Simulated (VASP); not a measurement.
Wanted: the native input for a VASP 6.6.1 run.

| Property | Result |
| --- | --- |
| Task | single point |
| Functional | revPBE |
| Potentials or basis | VASP PAW PBE potentials, release 64 (Ti_sv, Te) |
| Cutoff | 520 eV |
| k mesh | 8 × 8 × 8 |
| Occupations | fermi-dirac, width 0.05 eV |
| Spin | no spin polarisation |
| Dipole correction | no |
| Further INCAR settings | ALGO = Normal; EDIFF = 1e-06; NBANDS = 16 |

The structure of TiTe lies in POSCAR:

```
TiTe
1.0
    0.0000000000      2.8453631919      2.8453631919
    2.8453631919      0.0000000000      2.8453631919
    2.8453631919      2.8453631919      0.0000000000
Ti Te
1 1
Direct
    0.5000000000      0.5000000000      0.5000000000
    0.0000000000      0.0000000000      0.0000000000
```

These files were run (other wordings do the same):

INCAR

```
PREC     = Accurate       # precision mode
ENCUT    = 520            # plane-wave cutoff, eV
EDIFF    = 1E-6           # SCF threshold, eV
ISMEAR   = -1             # smearing method
SIGMA    = 0.05           # smearing width, eV
LREAL    = F              # projectors in reciprocal space
LASPH    = T              # aspherical terms in the spheres
NELM     = 60             # most SCF steps
ALGO     = Normal         # electronic algorithm
ISIF     = 2              # what is computed and relaxed
LWAVE    = F              # write WAVECAR
LCHARG   = T              # write CHGCAR
GGA      = RE             # functional
LELF     = T              # ELF
LVHAR    = T            
NBANDS   = 16             # bands
```

KPOINTS

```
Automatic mesh
0
Gamma
  8 8 8
```

Potentials or basis: VASP PAW PBE potentials, release 64 (Ti_sv, Te).

Command:

```sh
$ cat potpaw_PBE.64/Ti_sv/POTCAR potpaw_PBE.64/Te/POTCAR > POTCAR
$ mpirun -np 1 vasp_std > vasp.out
```

Results of the run:

- Pressure: 0.0 GPa
- Band gap on the k mesh: zero (band 9 reaches 9.48 eV, above the bottom of band 10 at 8.40 eV)

Caveat: the PAW data sets were made with another functional, which shifts forces and pressure a little; spin-orbit coupling is left out, which moves the levels of the heavy elements.

It took 19 s on 1 thread of Intel(R) Xeon(R) Platinum 8488C (Sapphire Rapids), on a shared host, peak memory 0.17 GiB.
